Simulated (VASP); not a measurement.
# Al14ZnO24 (a cell with a defect) in VASP: further runs, part 2 of 2

VASP 6.6.1. Earlier steps stand in the parts before.

### 3 Relaxation of the atoms, PBE

Contents of INCAR:

```
  PREC = Accurate
  ENCUT = 520
  EDIFF = 1E-7
  ISMEAR = -1
  SIGMA = 0.01
  LREAL = Auto
  LASPH = T
  NELM = 120
  ALGO = Normal
  ISIF = 2
  LWAVE = F
  LCHARG = F
  GGA = PE
  IBRION = 2
  NSW = 90
  EDIFFG = -0.02
  NELECT = 202.0
  GGA_COMPAT = F
  NELMIN = 4
```

Contents of KPOINTS:

```
regular mesh
0
Gamma
  1 1 1
```

Contents of POSCAR:

```
Al14ZnO24
1.0
    2.4039417600      1.3879164200      4.3742070900
   -4.8078835200      2.7758328500      8.7484141900
    0.0000000000     -5.5516656900      8.7484141900
Zn Al O
1 14 24
Direct
    0.8520960000      0.4260480000      0.4260480000
    0.1482396100      0.0729333700      0.0745065000
    0.3521122900      0.1760561500      0.1760561500
    0.6425203300      0.3293233800      0.8148521000
    0.8412674300      0.4301664100      0.9239874000
    0.1478877100      0.0739438500      0.5739438500
    0.3521122900      0.1760561500      0.6760561500
    0.6553783800      0.8182675600      0.3243045700
    0.8525522300      0.9263715100      0.4251566900
    0.1478877100      0.5739438500      0.0739438500
    0.3521122900      0.6760561500      0.1760561500
    0.6514323100      0.8250380100      0.8221149200
    0.8610792900      0.9221187600      0.9238545700
    0.1478877100      0.5739438500      0.5739438500
    0.3536107300      0.6723600100      0.6796185200
    0.4493377000      0.0210769700      0.3782801000
    0.9438508600      0.1250000000      0.2780745700
    0.0561491400      0.3750000000      0.2219254300
    0.7528678800      0.2128130400      0.0337095900
    0.2500000000      0.2780745700      0.4719254300
    0.5561491400      0.4719254300      0.1250000000
    0.4444225600      0.0208883200      0.8821268600
    0.9389050000      0.1254581500      0.7835269600
    0.0486437400      0.3721421100      0.7278435600
    0.7500000000      0.2219254300      0.5280745700
    0.2497317300      0.2824765300      0.9594174500
    0.5561491400      0.4719254300      0.6250000000
    0.4438508600      0.5280745700      0.3750000000
    0.9438508600      0.6250000000      0.2780745700
    0.0552015800      0.8748311700      0.2239740200
    0.7523468900      0.7140275700      0.0335183000
    0.2481756300      0.7893562000      0.4663072400
    0.5666809900      0.9749684000      0.1174803100
    0.4366431400      0.5237359500      0.8819849100
    0.9301554300      0.6313655700      0.7757773300
    0.0582104400      0.8665237300      0.7296446100
    0.7524671600      0.7146994100      0.5352476200
    0.2540407400      0.7968555900      0.9568252800
    0.5597533500      0.9635411700      0.6252957600
```

Potentials or basis: VASP PAW PBE potentials, release 64 (Zn, Al, O).

Run with:

```sh
> cat potpaw_PBE.64/Zn/POTCAR potpaw_PBE.64/Al/POTCAR potpaw_PBE.64/O/POTCAR > POTCAR
> mpirun -np 1 vasp_gam > vasp.out
```

OUTCAR:

```text
PREC = Accurate
   ENCUT = 520
   EDIFF = 1E-7
   ISMEAR = -1
   LREAL = Auto
   LASPH = T
   NELM = 120
   ISIF = 2
   GGA = PE
   IBRION = 2
   NSW = 90
   EDIFFG = -0.02
   NELECT = 202.0
   NELMIN = 4

 ion  position               nearest neighbor table
   1  0.852  0.426  0.426-  20 1.87  27 1.87  29 1.87  28 1.99  25 1.99  18 1.99  14 2.82  10 2.82
                             6 2.82   4 3.17
   2  0.148  0.073  0.075-  19 1.84  22 1.85  30 1.87  17 1.99  33 2.00  26 2.01   3 2.68   9 2.81
                            13 2.86   5 2.87  11 3.24   3 3.25   7 3.26
   3  0.352  0.176  0.176-  19 1.85  18 1.87  16 1.92  17 1.99  33 1.99  26 2.10   2 2.68   8 2.86
                             4 2.89   6 3.25  10 3.25   2 3.25
   4  0.643  0.329  0.815-  27 1.79  23 1.86  26 1.86  24 1.97  34 2.00  19 2.12   5 2.71  15 2.74
                             7 2.83   3 2.89   1 3.17   5 3.27  13 3.31
[... 660 lines left out ...]

 E-fermi :   6.8146     XC(G=0): -11.5168

 val. band max:        6.5329501046   @ k =   0.0000   0.0000   0.0000
 cond. band min:      10.9957245251   @ k =   0.0000   0.0000   0.0000
 fundamental gap:      4.4627744204
 Fermi energy:         6.8145769985

 k-point     1 :       0.0000    0.0000    0.0000
  band No.  band energies     occupation
      1     -14.1697      2.00000
      2     -13.2615      2.00000
      3     -13.1174      2.00000
      4     -13.0963      2.00000
      5     -12.8408      2.00000
      6     -12.3563      2.00000
[... 105 lines left out ...]
    112      14.7388      0.00000
    113      14.8420      0.00000
 [bands above 113 left out]

------------------------ aborting loop because EDIFF is reached ----------------------------------------

  FORCE on cell =-STRESS in cart. coord.  units (eV):
  Direction    XX          YY          ZZ          XY          YZ          ZX
  --------------------------------------------------------------------------------------
  -------------------------------------------------------------------------------------
  Total       55.3406161     63.2357836     60.2473681     -5.1778755     -2.3153072     -0.5460240
  in kB      253.1376440    289.2515192    275.5819844    -23.6845068    -10.5906195     -2.4976093
  external PRESSURE =     272.6570492 kB  Pullay stress =       0.0000000 kB
[... 54 lines left out ...]
  FREE ENERGIE OF THE ION-ELECTRON SYSTEM (eV)
  ---------------------------------------------------
  free  energy   TOTEN  =      -249.9321420776 eV

  energy  without entropy=     -249.9321420776  energy(sigma->0) =     -249.93214208

 reached required accuracy - stopping structural energy minimisation
```

OSZICAR:

```text
N       E                     dE             d eps       ncg     rms          rms(c)
DAV:   1     0.280852668302E+04    0.28085E+04   -0.11271E+05   242   0.180E+03
DAV:   2     0.328251619283E+02   -0.27757E+04   -0.26666E+04   338   0.477E+02
DAV:   3    -0.272474180859E+03   -0.30530E+03   -0.30175E+03   251   0.182E+02
[... 269 lines left out ...]
DAV:   4    -0.249932142146E+03    0.11721E-04   -0.34125E-05   332   0.292E-02    0.660E-03
DAV:   5    -0.249932142141E+03    0.46421E-08   -0.98753E-06   292   0.136E-02    0.482E-03
DAV:   6    -0.249932142258E+03   -0.11672E-06   -0.62168E-06   284   0.108E-02    0.339E-03
DAV:   7    -0.249932142134E+03    0.12376E-06   -0.81877E-07   268   0.443E-03    0.243E-03
DAV:   8    -0.249932142078E+03    0.56629E-07   -0.46113E-07   228   0.248E-03
  24 F= -.24993214E+03 E0= -.24993214E+03  d E =-.207181E-03
```

Wall time 28 min (1 thread of Oxide Virtual Turin-like, shared host); peak memory 0.55 GiB.

What came out:

| Property | Result |
| --- | --- |
| Free energy | -249.9321 eV |
| Energy gained by relaxing | 136.9 meV/atom |
| Ionic steps | 24 |
| Largest force after relaxing | 0.019 eV/Å |

Forces in eV/Å, atoms in the order of the input:
```
Zn  -0.013 -0.002  0.008
Al  -0.001  0.009 -0.005
Al  -0.001  0.000 -0.002
Al   0.002  0.002  0.001
Al   0.010  0.001  0.004
Al  -0.008 -0.005 -0.011
Al  -0.009 -0.001 -0.003
Al  -0.005  0.002  0.001
Al   0.001 -0.008  0.004
Al   0.004 -0.005 -0.008
Al  -0.002  0.001  0.006
Al  -0.009  0.004 -0.004
Al  -0.011  0.005 -0.002
Al   0.012 -0.007  0.003
Al   0.013  0.002 -0.005
O    0.007  0.002 -0.001
O    0.001  0.000  0.006
O   -0.012  0.008  0.013
O    0.002  0.001  0.002
O    0.007 -0.002  0.000
O   -0.002  0.004  0.002
O    0.005 -0.005  0.007
O    0.004 -0.003 -0.013
O    0.001  0.001 -0.001
O    0.006  0.009 -0.006
O   -0.001 -0.004  0.004
O    0.000  0.001  0.001
O   -0.008  0.005  0.005
O   -0.001 -0.004 -0.007
O    0.007 -0.005 -0.001
O    0.002  0.002  0.001
O   -0.009 -0.005  0.005
O    0.006  0.004  0.001
O    0.000 -0.002  0.004
O    0.001  0.000  0.002
O   -0.001 -0.002 -0.001
O   -0.003  0.002  0.006
O    0.004 -0.006 -0.010
O    0.004  0.001 -0.003
```

Step by step:
```csv
step,energy change (eV),largest force (eV/Å),pressure (GPa)
1,0.0000,6.0367,24.95
2,-1.0333,7.6958,32.82
3,-4.5141,1.6558,26.43
4,-5.0680,1.0361,26.98
5,-5.0696,1.0174,26.93
6,-5.2301,0.7474,27.06
7,-5.2322,0.8833,27.09
8,-5.2796,0.9192,27.34
9,-5.2846,0.4964,27.27
10,-5.3130,0.1941,27.34
11,-5.3130,0.2030,27.34
12,-5.3259,0.1829,27.30
13,-5.3261,0.2123,27.30
14,-5.3332,0.1210,27.28
15,-5.3333,0.1536,27.28
16,-5.3369,0.0942,27.26
17,-5.3369,0.1034,27.26
18,-5.3387,0.0502,27.24
19,-5.3387,0.0682,27.23
20,-5.3396,0.0407,27.25
21,-5.3396,0.0412,27.25
22,-5.3400,0.0263,27.26
23,-5.3400,0.0245,27.25
24,-5.3402,0.0192,27.27
```

Final structure:
```xyz
39
Lattice="2.4039 1.3879 4.3742 -4.8079 2.7758 8.7484 0.0000 -5.5517 8.7484" Properties=species:S:1:pos:R:3 pbc="T T T"
Zn    0.0634   -0.0008   10.9988
Al    0.0132   -0.0301    1.9261
Al   -0.1040   -0.0626    4.5979
Al   -0.0056   -2.7700   12.8701
Al   -0.0155   -2.8165   15.5613
Al   -0.0091   -2.7595    6.3637
Al   -0.0302   -2.6241    8.9268
Al   -2.3869    1.4328   12.8974
Al   -2.4349    1.4529   15.6049
Al   -2.3847    1.3896    6.3618
Al   -2.2361    1.2539    8.9830
Al   -2.4347   -1.4137   17.2576
Al   -2.4205   -1.3796   19.9156
Al   -2.4051   -1.4157   10.7132
Al   -2.4028   -1.3934   13.3636
O     0.9785   -1.4088    5.4664
O     1.7983    0.2046    7.5937
O    -1.5910    0.0710    5.4804
O     0.7647    1.4391    5.4490
O    -0.6785   -1.6013    7.6167
O    -1.0508    1.5796    7.6421
O     0.9644   -4.2324    9.8318
O     1.6634   -2.7137   12.0811
O    -1.6664   -2.9427    9.8430
O     0.9144   -1.5489    9.8659
O    -0.7573   -4.1927   11.9767
O    -1.0499   -1.4642   12.0787
O    -1.6136   -0.1050    9.8880
O    -0.8060    1.6563   12.0575
O    -4.0215    1.2439    9.8419
O    -1.6476    2.8296    9.8453
O    -3.1986   -0.0510   12.0923
O    -3.3144    2.8381   12.0456
O    -1.4604   -2.7787   14.1949
O    -0.7974   -1.2491   16.3880
O    -4.0382   -1.5594   14.2076
O    -1.6473    0.0450   14.2243
O    -3.2218   -2.7459   16.3473
O    -3.2951   -0.0038   16.3658
```

Levels at points of the mesh, in eV from the Fermi level:
| k point | band 98 | band 99 | band 100 | band 101 | band 102 | band 103 | band 104 | band 105 |
| --- | --- | --- | --- | --- | --- | --- | --- | --- |
| (0.00, 0.00, 0.00) | -0.99 | -0.89 | -0.70 | -0.28 | 4.18 | 7.07 | 7.21 | 7.26 |

Caveat: the k points lie up to 1.22 Å⁻¹ apart, too coarse for converged energies, forces and pressures; the cell carries a net charge on a neutralising background, which shifts energy and pressure; the cell is charged against a uniform background, so pressure and absolute levels hang on convention.
